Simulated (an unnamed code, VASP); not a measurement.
FeS2: VASP beside the unnamed code

POSCAR

```
FeS2
1.0
    5.5089800504      0.0000000000      0.0000000000
    0.0000000000      5.5089800504      0.0000000000
    0.0000000000      0.0000000000      5.5089800504
Fe S
4 8
Direct
    0.0000000000      0.5000000000      0.5000000000
    0.5000000000      0.5000000000      0.0000000000
    0.5000000000      0.0000000000      0.5000000000
    0.0000000000      0.0000000000      0.0000000000
    0.3849931412      0.1150068588      0.8849931412
    0.1150068588      0.8849931412      0.3849931412
    0.8849931412      0.3849931412      0.1150068588
    0.6150068588      0.6150068588      0.6150068588
    0.3849931412      0.3849931412      0.3849931412
    0.1150068588      0.6150068588      0.8849931412
    0.8849931412      0.1150068588      0.6150068588
    0.6150068588      0.8849931412      0.1150068588
```

INCAR.step1

```
  ALGO = Normal
  EDIFF = 1E-5
  ENCUT = 760
  GGA = PE
  GGA_COMPAT = F
  ISMEAR = 0
  LASPH = T
  LCHARG = F
  LREAL = F
  LWAVE = T
  NBANDS = 68
  NELM = 120
  PREC = Accurate
  SIGMA = 0.01
```

The input INCAR.step2:

```
  ALGO = Normal
  EDIFF = 1E-6
  ENCUT = 760
  GGA_COMPAT = F
  ISIF = 2
  ISMEAR = 0
  ISTART = 1
  LASPH = T
  LCHARG = F
  LMIXTAU = T
  LREAL = F
  LWAVE = F
  METAGGA = R2SCAN
  NBANDS = 68
  NELM = 120
  PREC = Accurate
  SIGMA = 0.01
```

File KPOINTS:

```
k-points
0
Gamma
  4 4 4
```

Input for the unnamed code:

```yaml
crystal:
  lattice:
    - [5.5089800504, 0.0, 0.0]
    - [0.0, 5.5089800504, 0.0]
    - [0.0, 0.0, 5.5089800504]
  atoms:
    - { symbol: Fe, position: [0.0, 0.5, 0.5] }
    - { symbol: Fe, position: [0.5, 0.5, 0.0] }
    - { symbol: Fe, position: [0.5, 0.0, 0.5] }
    - { symbol: Fe, position: [0.0, 0.0, 0.0] }
    - { symbol: S, position: [0.3849931412, 0.1150068588, 0.8849931412] }
    - { symbol: S, position: [0.1150068588, 0.8849931412, 0.3849931412] }
    - { symbol: S, position: [0.8849931412, 0.3849931412, 0.1150068588] }
    - { symbol: S, position: [0.6150068588, 0.6150068588, 0.6150068588] }
    - { symbol: S, position: [0.3849931412, 0.3849931412, 0.3849931412] }
    - { symbol: S, position: [0.1150068588, 0.6150068588, 0.8849931412] }
    - { symbol: S, position: [0.8849931412, 0.1150068588, 0.6150068588] }
    - { symbol: S, position: [0.6150068588, 0.8849931412, 0.1150068588] }
kpoints:
  mp_grid: { grid: [4, 4, 4] }
hamiltonian:
  xc: r2scan
scf:
  occupations: { method: fixed }
  n_extra_bands: 7
output:
  forces: true
  stress: true
  eigenvalues: true
```

Alike in both runs: task single point; functional r2SCAN; k mesh 4 × 4 × 4; no spin polarisation.

```csv
,VASP,unnamed code
version,VASP 6.6.1,unnamed code
potentials or method,"VASP PAW PBE potentials, release 64 (Fe_sv, S)","plane waves, PAW"
plane-wave cutoff (eV),760,500
occupations,"gaussian, width 0.01 eV",fixed
valence electrons in the cell,112,112
```

|  | VASP | unnamed code | unnamed code less VASP |
| --- | --- | --- | --- |
| gap on the k mesh at the Fermi level (eV) | 0.93 | 0.93 | -0.002 |
| pressure (GPa) | -8.6 | -8.1 | +0.55 |
| rms of the force components (eV/Å) | 0.095 | 0.075 | -0.0199 |

VASP's potentials were made for PBE, not for r2SCAN. Atom by atom the forces differ by 0.020 eV/Å (rms over components).

Run times:

- unnamed code: 12 s of wall time on 2 threads of an Arm Neoverse V1, started by `dft run input.yaml --threads 2 --pin off --max-ram 3686MiB --backend cpu --events-out ev --progress --plain --runs-dir out`.

Each time is that of a single run on a host shared with other jobs, which can slow it. A run may also have computed things that aren't shown. The unnamed code was a development build. These times show the scale of the cost.
